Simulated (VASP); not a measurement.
# NiPtF6 in VASP: single point with r2SCAN

Aim: the single point of NiPtF6 with r2SCAN.

All numbers are computed with VASP 6.6.1; they aren't measurements. Logs are shortened: lines on timing, memory, paths and dates and some standing lists are left out, and cuts for length are marked.

### 1 The cell of the first run

The cell holds a slab with vacuum, 8 atoms: a = 5.108 Å, b = 5.085 Å, c = 12.788 Å, α = 90.00°, β = 90.00°, γ = 61.24°.

### 2 Single point, r2SCAN

File POSCAR:

```
NiPtF6
1.0
    5.1078400000      0.0000000000      0.0000000000
    2.4462600000      4.4576180000      0.0000000000
    0.0000000000      0.0000000000     12.7884200000
Ni F Pt
1 6 1
Direct
    0.5778880000      0.5369020000      0.0230480000
    0.5083970000      0.2314260000      0.1399150000
    0.8976410000      0.5086440000      0.1373910000
    0.2566380000      0.9135490000      0.1414860000
    0.9035070000      0.2093370000      0.3204620000
    0.5369290000      0.9340580000      0.3083750000
    0.2242700000      0.5393690000      0.3132090000
    0.1957460000      0.2525700000      0.2294700000
```

File INCAR.step1:

```
ALGO = Normal
EDIFF = 1E-5
ENCUT = 580
GGA = PE
GGA_COMPAT = False
ISMEAR = -1
LASPH = True
LCHARG = False
LREAL = False
LWAVE = True
NBANDS = 41
NELM = 120
NELMDL = -8
PREC = Accurate
SIGMA = 0.1
```

File INCAR.step2:

```
ALGO = Normal
EDIFF = 1E-6
ENCUT = 580
GGA_COMPAT = False
ISIF = 2
ISMEAR = -1
ISTART = 1
LASPH = True
LCHARG = False
LMIXTAU = True
LREAL = False
LWAVE = False
METAGGA = R2SCAN
NBANDS = 41
NELM = 120
PREC = Accurate
SIGMA = 0.1
```

File KPOINTS:

```
Automatic mesh
0
Gamma
  4 4 1
  0 0.5 0
```

Potentials or basis: VASP PAW PBE potentials, release 64 (Ni, F, Pt).

Launch:

```
$ cat potpaw_PBE.64/Ni/POTCAR potpaw_PBE.64/F/POTCAR potpaw_PBE.64/Pt/POTCAR > POTCAR
$ cp INCAR.step1 INCAR
$ mpirun -np 1 vasp_std > vasp.out
$ cp INCAR.step2 INCAR
$ mpirun -np 1 vasp_std > vasp.out
```

OUTCAR:

```text
EDIFF = 1E-6
   ENCUT = 580
   ISIF = 2
   ISMEAR = -1
   ISTART = 1
   LASPH = True
   LREAL = False
   METAGGA = R2SCAN
   NELM = 120
   PREC = Accurate

 ion  position               nearest neighbor table
   1  0.578  0.537  0.023-   3 2.14   2 2.30   4 2.37
   2  0.508  0.231  0.140-   8 1.93   1 2.30
   3  0.898  0.509  0.137-   8 1.87   1 2.14
   4  0.257  0.914  0.141-   8 1.95   1 2.37
   5  0.904  0.209  0.320-   8 1.99
   6  0.537  0.934  0.308-   8 1.99
   7  0.224  0.539  0.313-   8 1.87
   8  0.196  0.253  0.229-   3 1.87   7 1.87   2 1.93   4 1.95   5 1.99   6 1.99

  LATTYP: Found a simple monoclinic cell.
 ALAT       =     5.0847365931
 B/A-ratio  =     2.5150604689
 C/A-ratio  =     1.0045436782
 COS(beta)  =    -0.4810986676

  Lattice vectors:

 A1 = (   2.4462600000,   4.4576180000,   0.0000000000)
 A2 = (   0.0000000000,   0.0000000000, -12.7884200000)
 A3 = (  -5.1078400000,   0.0000000000,   0.0000000000)

Analysis of symmetry for initial positions (statically):
=====================================================================
 Subroutine PRICEL returns:
 Original cell was already a primitive cell.

 Routine SETGRP: Setting up the symmetry group for a
 simple monoclinic supercell.

 Subroutine GETGRP returns: Found  1 space group operations
 (whereof  1 operations were pure point group operations)
 out of a pool of  4 trial point group operations.

The static configuration has the point symmetry C_1 .

Analysis of symmetry for dynamics (positions and initial velocities):
=====================================================================
 Subroutine PRICEL returns:
 Original cell was already a primitive cell.

 Routine SETGRP: Setting up the symmetry group for a
 simple monoclinic supercell.

 Subroutine GETGRP returns: Found  1 space group operations
 (whereof  1 operations were pure point group operations)
 out of a pool of  4 trial point group operations.

The dynamic configuration has the point symmetry C_1 .

 Subroutine INISYM returns: Found  1 space group operations
 (whereof  1 operations are pure point group operations),
 and found     1 'primitive' translations

----------------------------------------------------------------------------------------

                                     Primitive cell

  volume of cell :     291.1770

  direct lattice vectors                    reciprocal lattice vectors
     5.107840000  0.000000000  0.000000000     0.195777471 -0.107439129  0.000000000
     2.446260000  4.457618000  0.000000000     0.000000000  0.224335060  0.000000000
     0.000000000  0.000000000 12.788420000     0.000000000  0.000000000  0.078195743

  length of vectors
     5.107840000  5.084736593 12.788420000     0.223320364  0.224335060  0.078195743

  position of ions in fractional coordinates (direct lattice)
     0.577888000  0.536902000  0.023048000
     0.508397000  0.231426000  0.139915000
     0.897641000  0.508644000  0.137391000
     0.256638000  0.913549000  0.141486000
     0.903507000  0.209337000  0.320462000
     0.536929000  0.934058000  0.308375000
     0.224270000  0.539369000  0.313209000
     0.195746000  0.252570000  0.229470000

  ion indices of the primitive-cell ions
   primitive index   ion index
                 1           1
                 2           2
                 3           3
                 4           4
                 5           5
                 6           6
                 7           7
                 8           8

----------------------------------------------------------------------------------------

 KPOINTS: Automatic mesh

Automatic generation of k-mesh.
 Grid dimensions read from file:
 generate k-points for:    4    4    1

 Generating k-lattice:

  Cartesian coordinates                     Fractional coordinates (reciprocal lattice)
     0.048944368 -0.026859782  0.000000000     0.250000000 -0.000000000  0.000000000
     0.000000000  0.056083765  0.000000000     0.000000000  0.250000000  0.000000000
     0.000000000  0.000000000  0.078195743     0.000000000  0.000000000  1.000000000

  Length of vectors
     0.055830091  0.056083765  0.078195743

  Shift w.r.t. Gamma in fractional coordinates (k-lattice)
     0.000000000  0.500000000  0.000000000

 Subroutine IBZKPT returns following result:
 ===========================================

 Found      8 irreducible k-points:

 Following reciprocal coordinates:
            Coordinates               Weight
  0.000000  0.125000  0.000000      2.000000
  0.250000  0.125000  0.000000      2.000000
  0.500000  0.125000  0.000000      2.000000
 -0.250000  0.125000  0.000000      2.000000
  0.000000  0.375000  0.000000      2.000000
  0.250000  0.375000  0.000000      2.000000
  0.500000  0.375000  0.000000      2.000000
 -0.250000  0.375000  0.000000      2.000000
   k-points           NKPTS =      8   k-points in BZ     NKDIM =      8   number of bands    NBANDS=     41
   number of dos      NEDOS =    301   number of ions     NIONS =      8
   total plane-waves  NPLWV = 160000
   dimension x,y,z NGX =    40 NGY =   40 NGZ =  100
   dimension x,y,z NGXF=    80 NGYF=   80 NGZF=  200
   ions per type =               1   6   1
   NGX,Y,Z   is equivalent  to a cutoff of  13.02, 13.08, 13.00 a.u.
   NGXF,Y,Z  is equivalent  to a cutoff of  26.04, 26.16, 26.00 a.u.
 SYSTEM =  unknown system
   PREC   = accura    normal or accurate (medium, high low for compatibility)
   ISTART =      1    job   : 0-new  1-cont  2-samecut
   ICHARG =      0    charge: 1-file 2-atom 10-const
   ISPIN  =      1    spin polarized calculation?
   LNONCOLLINEAR =      F non collinear calculations
   LSORBIT =      F    spin-orbit coupling
   LASPH  =      T    aspherical Exc in radial PAW
   ENCUT  =  580.0 eV  42.63 Ry    6.53 a.u.  10.03  9.98 25.11*2*pi/ulx,y,z
   NELM   =    120;   NELMIN=  2; NELMDL=  0     # of ELM steps
   EDIFF  = 0.1E-05   stopping-criterion for ELM
   LREAL  =      F    real-space projection
   EDIFFG = 0.1E-04   stopping-criterion for IOM
   NSW    =      0    number of steps for IOM
   IBRION =     -1    ionic relax: 0-MD 1-quasi-New 2-CG
   NFREE  =      0    steps in history (QN), initial steepest desc. (CG)
   ISIF   =      2    stress and relaxation
   ISYM   =      2    0-nonsym 1-usesym 2-fastsym
   POTIM  = 0.5000    time-step for ionic-motion
   TEBEG  =    0.0;   TEEND  =   0.0 temperature during run
   PSTRESS=    0.0 pullay stress
   NELECT =      62.0000    total number of electrons
   NUPDOWN=      -1.0000    fix difference up-down
   EMIN   =  10.00;   EMAX   =-10.00  energy-range for DOS
   EFERMI =   0.00;   METHOD = LEGACY
   ISMEAR =    -1;   SIGMA  =   0.10  broadening in eV -4-tet -1-fermi 0-gaus
   EFERMI_NEDOS =   21; number of points for ismear=-14 and -15
   IALGO  =     38    algorithm
   IMIX   =      4    mixing-type and parameters
     AMIX     =   0.40;   BMIX     =  1.00
     AMIX_MAG =   1.60;   BMIX_MAG =  1.00
  volume/ion in A,a.u.               =      36.40       245.62
  Fermi-wavevector in a.u.,A,eV,Ry     =   0.977582  1.847361 13.002624  0.955666
  Thomas-Fermi vector in A             =   2.108290
   LORBIT       =      0    0 simple, 1 ext, 2 COOP (PROOUT), +10 PAW based schemes
   METAGGA = R2SCAN    functional components
   LHFCALC =     F    Hartree Fock is set to
   AEXX    =    0.0000 exact exchange contribution
   IVDW    =     0    specifies the selected vdW correction
   LEPSILON=     F    determine dielectric tensor
   LRPA    =     F    only Hartree local field effects (RPA)
 non-spin polarized calculation
  energy-cutoff  :      580.00
  volume of cell :      291.18
 maximum number of plane-waves:      9279
   NGX = 21   NGY = 19   NGZ = 51

 number of electron      61.9999989 magnetization

 Free energy of the ion-electron system (eV)
  ---------------------------------------------------
  ext. energy  EPLUGINS =         0.00000000
  ---------------------------------------------------
  free energy    TOTEN  =       -88.68537980 eV

  energy without entropy =      -88.26572481  energy(sigma->0) =      -88.47555231

 E-fermi :  -4.0982     XC(G=0):  -4.4591

 val. band max:       -4.1040759390   @ k =   0.0000   0.3750   0.0000
 cond. band min:      -4.0962314099   @ k =   0.2500   0.3750   0.0000
 fundamental gap:      0.0078445291
 Fermi energy:        -4.0982210175

 k-point     1 :       0.0000    0.1250    0.0000
  band No.  band energies     occupation
      1     -28.6529      2.00000
      2     -27.9468      2.00000
      3     -27.4401      2.00000
      4     -26.8818      2.00000
      5     -26.1542      2.00000
      6     -25.9129      2.00000
[... 33 lines left out ...]
     40       5.0221      0.00000
     41       5.5871      0.00000

 k-point     2 :       0.2500    0.1250    0.0000
  band No.  band energies     occupation
      1     -28.6464      2.00000
      2     -27.9473      2.00000
      3     -27.4434      2.00000
      4     -26.8802      2.00000
      5     -26.1513      2.00000
      6     -25.9222      2.00000
[... 33 lines left out ...]
     40       5.4752      0.00000
     41       5.7163      0.00000

 k-point     3 :       0.5000    0.1250    0.0000
  band No.  band energies     occupation
      1     -28.6277      2.00000
      2     -27.9530      2.00000
      3     -27.4516      2.00000
      4     -26.8759      2.00000
      5     -26.1470      2.00000
      6     -25.9407      2.00000
[... 33 lines left out ...]
     40       4.9862      0.00000
     41       5.3283      0.00000

 k-point     4 :      -0.2500    0.1250    0.0000
  band No.  band energies     occupation
      1     -28.6342      2.00000
      2     -27.9527      2.00000
      3     -27.4482      2.00000
      4     -26.8774      2.00000
      5     -26.1502      2.00000
      6     -25.9310      2.00000
[... 33 lines left out ...]
     40       5.2981      0.00000
     41       5.6252      0.00000

 k-point     5 :       0.0000    0.3750    0.0000
  band No.  band energies     occupation
      1     -28.6365      2.00000
      2     -27.9391      2.00000
      3     -27.4412      2.00000
      4     -26.8995      2.00000
      5     -26.1521      2.00000
      6     -25.9271      2.00000
[... 33 lines left out ...]
     40       4.5150      0.00000
     41       5.0566      0.00000

 k-point     6 :       0.2500    0.3750    0.0000
  band No.  band energies     occupation
      1     -28.6423      2.00000
      2     -27.9339      2.00000
      3     -27.4400      2.00000
      4     -26.9006      2.00000
      5     -26.1498      2.00000
      6     -25.9281      2.00000
[... 33 lines left out ...]
     40       5.2526      0.00000
     41       5.5602      0.00000

 k-point     7 :       0.5000    0.3750    0.0000
  band No.  band energies     occupation
      1     -28.6360      2.00000
      2     -27.9335      2.00000
      3     -27.4439      2.00000
      4     -26.8993      2.00000
      5     -26.1462      2.00000
      6     -25.9380      2.00000
[... 33 lines left out ...]
     40       4.9118      0.00000
     41       5.2182      0.00000

 k-point     8 :      -0.2500    0.3750    0.0000
  band No.  band energies     occupation
      1     -28.6303      2.00000
      2     -27.9387      2.00000
      3     -27.4452      2.00000
      4     -26.8981      2.00000
      5     -26.1480      2.00000
      6     -25.9375      2.00000
[... 33 lines left out ...]
     40       5.1449      0.00000
     41       5.4530      0.00000

------------------------ aborting loop because EDIFF is reached ----------------------------------------

  FORCE on cell =-STRESS in cart. coord.  units (eV):
  Direction    XX          YY          ZZ          XY          YZ          ZX
  --------------------------------------------------------------------------------------
  -------------------------------------------------------------------------------------
  Total       -3.1928579     -1.8411765     -5.2346292      0.5510934      0.0411877      2.0067059
  in kB      -17.5684377    -10.1309221    -28.8031164      3.0323460      0.2266320     11.0417339
  external PRESSURE =     -18.8341587 kB  Pullay stress =       0.0000000 kB

 VOLUME and BASIS-vectors are now :
 -----------------------------------------------------------------------------
  energy-cutoff  :      580.00
  volume of cell :      291.18
      direct lattice vectors                 reciprocal lattice vectors
     5.107840000  0.000000000  0.000000000     0.195777471 -0.107439129  0.000000000
     2.446260000  4.457618000  0.000000000     0.000000000  0.224335060  0.000000000
     0.000000000  0.000000000 12.788420000     0.000000000  0.000000000  0.078195743

 POSITION                                       TOTAL-FORCE (eV/Angst)
 -----------------------------------------------------------------------------------
      4.26516      2.39330      0.29475        -0.052471     -0.037426      3.179231
      3.16294      1.03161      1.78929         1.167765      1.011723     -1.691424
      5.82928      2.26734      1.75701        -1.533904      1.993893     -2.344734
      3.54564      4.07225      1.80938        -0.756152     -0.579294     -1.187416
      5.12706      0.93314      4.09820         1.716252      0.467863     -1.257557
      5.02750      4.16367      3.94363        -1.030272      1.663680     -0.605726
      2.46497      2.40430      4.00545        -0.390713      0.538530      0.126639
      1.61769      1.12586      2.93456         0.879496     -5.058967      3.780988
 -----------------------------------------------------------------------------------
    total drift:                                0.003767      0.000205     -0.011092

  FREE ENERGIE OF THE ION-ELECTRON SYSTEM (eV)
  ---------------------------------------------------
  free  energy   TOTEN  =       -88.6853797984 eV

  energy  without entropy=      -88.2657248150  energy(sigma->0) =      -88.47555231
```

It took 23 min on 1 thread of AMD EPYC 7R43 (Zen 3), shared host; peak memory 0.48 GiB.

What came out:

* Free energy: -88.6854 eV
* Largest force: 6.377 eV/Å
* Band gap on the k mesh: 0.01 eV (least direct gap 0.05 eV)

Forces in eV/Å, atoms in the order of the input:
```
Ni  -0.052 -0.037  3.179
F    1.168  1.012 -1.691
F   -1.534  1.994 -2.345
F   -0.756 -0.579 -1.187
F    1.716  0.468 -1.258
F   -1.030  1.664 -0.606
F   -0.391  0.539  0.127
Pt   0.879 -5.059  3.781
```

Caveat: there is no dipole correction, which matters where the two faces differ; the PAW data sets were made with another functional, which shifts forces and pressure a little; spin-orbit coupling is left out, which moves the levels of the heavy elements; the run has no spin polarisation. Spin polarisation is off, so any magnetic state and its effect on volume and gap are missing.
